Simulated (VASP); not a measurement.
# GdN (F-43m) in VASP: single point with LDA+U

Aim: the single point of GdN with LDA+U.

Everything below comes from runs of VASP 6.6.1. Logs are shortened: lines on timing, memory, paths and dates and some standing lists are left out, and cuts for length are marked.

**1. The cell of the first run**

Symmetry: F-43m, No. 216, cubic system. The conventional cell has a = 5.459 Å, b = 5.459 Å, c = 5.459 Å, α = 90.00°, β = 90.00°, γ = 90.00°. Within 3.1 Å of Gd (site symmetry -43m) lie 4 N at 2.36 Å. Within 3.1 Å of N (site symmetry -43m) lie 4 Gd at 2.36 Å.

**2. Single point, LDA+U**

Input file INCAR:

```
SYSTEM = GdN
ALGO     = Normal         ! electronic algorithm
EDIFF    = 1E-6           ! SCF threshold, eV
ENCUT    = 600            ! plane-wave cutoff, eV
GGA      = CA             ! functional
GGA_COMPAT= .FALSE.      
ISIF     = 2              ! what is computed and relaxed
ISMEAR   = 0              ! smearing method
LASPH    = .TRUE.         ! aspherical terms in the spheres
LCHARG   = .FALSE.        ! write CHGCAR
LDAU     = .TRUE.         ! DFT+U
LDAUJ    = 0 0          
LDAUL    = 3 -1           ! shell
LDAUPRINT= 1            
LDAUTYPE = 2            
LDAUU    = 8 0            ! U, eV
LMAXMIX  = 6              ! l up to which the mixer works
LREAL    = .FALSE.        ! projectors in reciprocal space
LWAVE    = .FALSE.        ! write WAVECAR
NBANDS   = 18             ! bands
NELM     = 200            ! most SCF steps
PREC     = Accurate       ! precision mode
SIGMA    = 0.05           ! smearing width, eV
```

Input file KPOINTS:

```
k-points
0
G
  6 6 6
  0 0 0
```

Input file POSCAR:

```
GdN
1.0
    0.0000000000      2.7293320800      2.7293320800
    2.7293320800      0.0000000000      2.7293320800
    2.7293320800      2.7293320800      0.0000000000
Gd N
1 1
Direct
    0.0000000000      0.0000000000      0.0000000000
    0.2500000000      0.2500000000      0.2500000000
```

Potentials or basis: VASP PAW PBE potentials, release 64 (Gd, N).

Command:

```bash
> cat potpaw_PBE.64/Gd/POTCAR potpaw_PBE.64/N/POTCAR > POTCAR
> mpirun -np 1 vasp_std > vasp.out
```

OUTCAR:

```text
SYSTEM = GdN
   EDIFF = 1E-6
   ENCUT = 600
   GGA = CA
   ISIF = 2
   ISMEAR = 0
   LASPH = .TRUE.
   LREAL = .FALSE.
   NELM = 200
   PREC = Accurate

 ion  position               nearest neighbor table
   1  0.000  0.000  0.000-   2 2.36   2 2.36   2 2.36   2 2.36
   2  0.250  0.250  0.250-   1 2.36   1 2.36   1 2.36   1 2.36

  LATTYP: Found a face centered cubic cell.
 ALAT       =     5.4586641600

  Lattice vectors:

 A1 = (   0.0000000000,   2.7293320800,   2.7293320800)
 A2 = (   2.7293320800,   0.0000000000,   2.7293320800)
 A3 = (   2.7293320800,   2.7293320800,   0.0000000000)

Analysis of symmetry for initial positions (statically):
=====================================================================
 Subroutine PRICEL returns:
 Original cell was already a primitive cell.

 Routine SETGRP: Setting up the symmetry group for a
 face centered cubic supercell.

 Subroutine GETGRP returns: Found 24 space group operations
 (whereof 24 operations were pure point group operations)
 out of a pool of 48 trial point group operations.

The static configuration has the point symmetry T_d .

Analysis of symmetry for dynamics (positions and initial velocities):
=====================================================================
 Subroutine PRICEL returns:
 Original cell was already a primitive cell.

 Routine SETGRP: Setting up the symmetry group for a
 face centered cubic supercell.

 Subroutine GETGRP returns: Found 24 space group operations
 (whereof 24 operations were pure point group operations)
 out of a pool of 48 trial point group operations.

The dynamic configuration has the point symmetry T_d .
[... 162 lines left out ...]
  o =  0.0045  v = -0.0000  0.0000  0.0000  0.0000  0.7906 -0.0000  0.6124  0.0000  0.0000  0.0000  0.0000  0.0000  0.0000  0.0000      0.0000  0.0000  0.0000  0.0000  0.0000  0.0000  0.0000  0.0000  0.0000  0.0000  0.0000  0.0000  0.0000  0.0000
  o =  0.0045  v =  0.0000  0.0000  0.0000  0.0000  0.0000  0.0000  0.0000 -0.0000  0.0000  0.0000  0.0000  0.7906 -0.0000  0.6124      0.0000  0.0000  0.0000  0.0000  0.0000  0.0000  0.0000  0.0000  0.0000  0.0000  0.0000  0.0000  0.0000  0.0000
  o =  0.7032  v =  0.0000  0.0000  0.0000  0.0000  0.0000  0.0000  0.0000 -0.0000 -1.0000  0.0000  0.0000 -0.0000 -0.0000  0.0000      0.0000  0.0000  0.0000  0.0000  0.0000  0.0000  0.0000  0.0000  0.0000  0.0000  0.0000  0.0000  0.0000  0.0000
  o =  0.7032  v = -0.0000 -1.0000  0.0000  0.0000 -0.0000 -0.0000  0.0000  0.0000  0.0000  0.0000  0.0000  0.0000  0.0000  0.0000      0.0000  0.0000  0.0000  0.0000  0.0000  0.0000  0.0000  0.0000  0.0000  0.0000  0.0000  0.0000  0.0000  0.0000
  o =  0.9816  v =  0.7906 -0.0000  0.6124 -0.0000 -0.0000 -0.0000 -0.0000  0.0000  0.0000  0.0000  0.0000  0.0000  0.0000  0.0000      0.0000  0.0000  0.0000  0.0000  0.0000  0.0000  0.0000  0.0000  0.0000  0.0000  0.0000  0.0000  0.0000  0.0000
  o =  0.9816  v =  0.0000  0.0000  0.0000  0.0000  0.0000  0.0000  0.0000  0.7906 -0.0000  0.6124 -0.0000 -0.0000 -0.0000 -0.0000      0.0000  0.0000  0.0000  0.0000  0.0000  0.0000  0.0000  0.0000  0.0000  0.0000  0.0000  0.0000  0.0000  0.0000
  o =  0.9816  v =  0.0000  0.0000  0.0000  0.0000  0.0000  0.0000  0.0000  0.0000  0.0000  0.0000 -0.0001 -0.6124  0.0000  0.7906      0.0000  0.0000  0.0000  0.0000  0.0000  0.0000  0.0000  0.0000  0.0000  0.0000  0.0000  0.0000  0.0000  0.0000
  o =  0.9816  v =  0.0000  0.0000  0.0000 -0.0001 -0.6124  0.0000  0.7906  0.0000  0.0000  0.0000  0.0000  0.0000  0.0000  0.0000      0.0000  0.0000  0.0000  0.0000  0.0000  0.0000  0.0000  0.0000  0.0000  0.0000  0.0000  0.0000  0.0000  0.0000
  o =  0.9816  v = -0.0000 -0.0000 -0.0000 -1.0000  0.0001 -0.0000 -0.0001  0.0000  0.0000  0.0000  0.0000  0.0000  0.0000  0.0000      0.0000  0.0000  0.0000  0.0000  0.0000  0.0000  0.0000  0.0000  0.0000  0.0000  0.0000  0.0000  0.0000  0.0000
  o =  0.9816  v =  0.0000  0.0000  0.0000  0.0000  0.0000  0.0000  0.0000 -0.0000 -0.0000 -0.0000 -1.0000  0.0001 -0.0000 -0.0001      0.0000  0.0000  0.0000  0.0000  0.0000  0.0000  0.0000  0.0000  0.0000  0.0000  0.0000  0.0000  0.0000  0.0000

 number of electron      23.0000013 magnetization

 Free energy of the ion-electron system (eV)
  ---------------------------------------------------
  ext. energy  EPLUGINS =         0.00000000
  ---------------------------------------------------
  free energy    TOTEN  =       -12.15610629 eV

  energy without entropy =      -12.14897564  energy(sigma->0) =      -12.15254097

 E-fermi :   0.8021     XC(G=0): -10.3275

 val. band max:        0.7871347764   @ k =   0.5000   0.1667   0.0000
 cond. band min:       0.9487826127   @ k =   0.5000   0.3333   0.0000
 fundamental gap:      0.1616478363
 Fermi energy:         0.8020725025

 k-point     1 :       0.0000    0.0000    0.0000
  band No.  band energies     occupation
      1     -39.0623      2.00000
      2     -17.0372      2.00000
      3     -17.0372      2.00000
      4     -17.0372      2.00000
      5     -10.6935      2.00000
      6      -1.1871      2.00000
[... 313 lines left out ...]
      5      -9.5364      2.00000
      6      -0.9753      2.00000
[... 10 lines left out ...]
     17       6.5111      0.00000
     18       8.1473      0.00000

------------------------ aborting loop because EDIFF is reached ----------------------------------------

  FORCE on cell =-STRESS in cart. coord.  units (eV):
  Direction    XX          YY          ZZ          XY          YZ          ZX
  --------------------------------------------------------------------------------------
  -------------------------------------------------------------------------------------
  Total       -2.1708470     -2.1708470     -2.1708470      0.0000000      0.0000000      0.0000000
  in kB      -85.5343689    -85.5343689    -85.5343689      0.0000000      0.0000000      0.0000000
  external PRESSURE =     -85.5343689 kB  Pullay stress =       0.0000000 kB

 VOLUME and BASIS-vectors are now :
 -----------------------------------------------------------------------------
  energy-cutoff  :      600.00
  volume of cell :       40.66
      direct lattice vectors                 reciprocal lattice vectors
     0.000000000  2.729332080  2.729332080    -0.183195004  0.183195004  0.183195004
     2.729332080  0.000000000  2.729332080     0.183195004 -0.183195004  0.183195004
     2.729332080  2.729332080  0.000000000     0.183195004  0.183195004 -0.183195004

 POSITION                                       TOTAL-FORCE (eV/Angst)
 -----------------------------------------------------------------------------------
      0.00000      0.00000      0.00000         0.000000      0.000000      0.000000
      1.36467      1.36467      1.36467        -0.000000     -0.000000     -0.000000
 -----------------------------------------------------------------------------------
    total drift:                               -0.000000     -0.000000     -0.000000

  FREE ENERGIE OF THE ION-ELECTRON SYSTEM (eV)
  ---------------------------------------------------
  free  energy   TOTEN  =       -12.1561062945 eV

  energy  without entropy=      -12.1489756400  energy(sigma->0) =      -12.15254097
```

OSZICAR:

```text
N       E                     dE             d eps       ncg     rms          rms(c)
DAV:   1     0.160018546946E+03    0.16002E+03   -0.93886E+03   712   0.704E+03
DAV:   2     0.272856477274E+02   -0.13273E+03   -0.12235E+03   704   0.381E+02
DAV:   3    -0.376651905213E+01   -0.31052E+02   -0.29336E+02   864   0.176E+02
[... 13 lines left out ...]
DAV: 103    -0.121560970362E+02   -0.14549E-04   -0.10164E-04   796   0.808E-01    0.556E-02
DAV: 104    -0.121561029117E+02   -0.58755E-05   -0.11687E-04  1124   0.350E-01    0.250E-02
DAV: 105    -0.121561059318E+02   -0.30201E-05   -0.57076E-05  1138   0.135E-01    0.232E-02
DAV: 106    -0.121561066911E+02   -0.75930E-06   -0.10870E-05   826   0.185E-02    0.301E-02
DAV: 107    -0.121561062945E+02    0.39659E-06   -0.94723E-07   358   0.106E-02
   1 F= -.12156106E+02 E0= -.12152541E+02  d E =-.713065E-02
```

stdout:

```text
POSCAR found type information on POSCAR GdN
 POSCAR found :  2 types and       2 ions
 scaLAPACK will be used
 -----------------------------------------------------------------------------
|                                                                             |
|                                                                             |
|     You enforced a specific xc type in the INCAR file but a different       |
|     I HOPE YOU KNOW WHAT YOU ARE DOING!                                     |
|                                                                             |
 -----------------------------------------------------------------------------

 LDA part: xc-table for (Slater(with rela. corr.)+CA(PZ))
 , standard interpolation
 POSCAR, INCAR and KPOINTS ok, starting setup
 FFT: planning ... GRIDC
 FFT: planning ... GRID_SOFT
 FFT: planning ... GRID
 WAVECAR not read
 entering main loop
```

It took 1.9 min on 1 thread of Intel Xeon 6975P-C, shared host; peak memory 0.17 GiB.

What came out:

```
Free energy : -12.1561 eV
Pressure    : -8.6 GPa
```

Levels at points of the mesh, in eV from the Fermi level:
```
           k point  band 8  band 9  band 10  band 11  band 12  band 13  band 14  band 15  band 16  band 17
(0.00, 0.00, 0.00)   -1.99   -0.86    -0.86    -0.86    -0.39     2.50     5.70     5.70     5.70     6.21
(0.50, 0.00, 0.00)   -1.59   -1.18    -0.64    -0.64    -0.07     4.66     5.34     5.34     5.71     6.53
(0.50, 0.50, 0.00)   -1.54   -1.49    -0.06     0.17     0.17     2.92     5.33     5.48     5.65     5.65
```

Eigenvalues of the final occupation matrices:
| site | spin | trace | eigenvalues |
| --- | --- | --- | --- |
| site 1 f | 1 | 3.66 | 0.00 0.00 0.00 0.70 0.98 0.98 0.98 |
| site 1 f | 2 | 3.66 | 0.00 0.00 0.00 0.70 0.98 0.98 0.98 |

Caveat: the PAW data sets were made with another functional, which shifts forces and pressure a little; spin-orbit coupling is left out, which moves the levels of the heavy elements; the run has no spin polarisation; U without spin polarisation on a metal has little footing.
